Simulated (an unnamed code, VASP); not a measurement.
**One calculation of Ti, two programs**

```
Ti
1.0
     0.00000    2.03000    1.80163
     2.03000    0.00000    1.80163
     2.03000    2.03000    0.00000
Ti
1
Direct
  0.00000 0.00000 0.00000
```

Change from the starting cell: strain -0.1125 x Voigt [0, 0, 1, 0, 0, 0], atoms carried along.

Alike in both runs: task single point; functional r2SCAN; k mesh 20 × 20 × 20; occupations gaussian, width 0.15 eV; no spin polarisation.

|  | VASP | unnamed code |
| --- | --- | --- |
| version | VASP 6.6.1 | unnamed code |
| potentials or method | VASP PAW PBE potentials, release 64 (Ti_sv) | scalar-relativistic, plane waves, PAW |
| plane-wave cutoff (eV) | 520 | 500 |
| valence electrons in the cell | 12 | 12 |

```csv
,VASP,unnamed code,unnamed code less VASP
gap on the k mesh at the Fermi level (eV),none,none,-
pressure (GPa),22.7,22.1,-0.63
"traceless stress, the component that is largest in VASP (GPa)",2.09,2.06,-0.038
```

VASP's potentials were made for PBE, not for r2SCAN. A gap of «none» marks a metal or a gap that the smearing closes.

Time and hardware:

|  | VASP | unnamed code |
| --- | --- | --- |
| wall time | not given | 24 s |
| run on | 1 core | 1 thread |
| processor | Intel Xeon Platinum 8488C (Sapphire Rapids) | Intel Xeon at 2.5 GHz (Skylake/Cascade Lake) |
| launch command | `mpirun -np 1 vasp_std > vasp.out` | `dft run input.yaml --threads 1 --pin off --max-ram 2560MiB --backend cpu --events-out ev --progress --plain --runs-dir out` |

Each time is that of a single run on a host shared with other jobs, which can slow it. A run may also have computed things that aren't shown. The unnamed code was a development build.
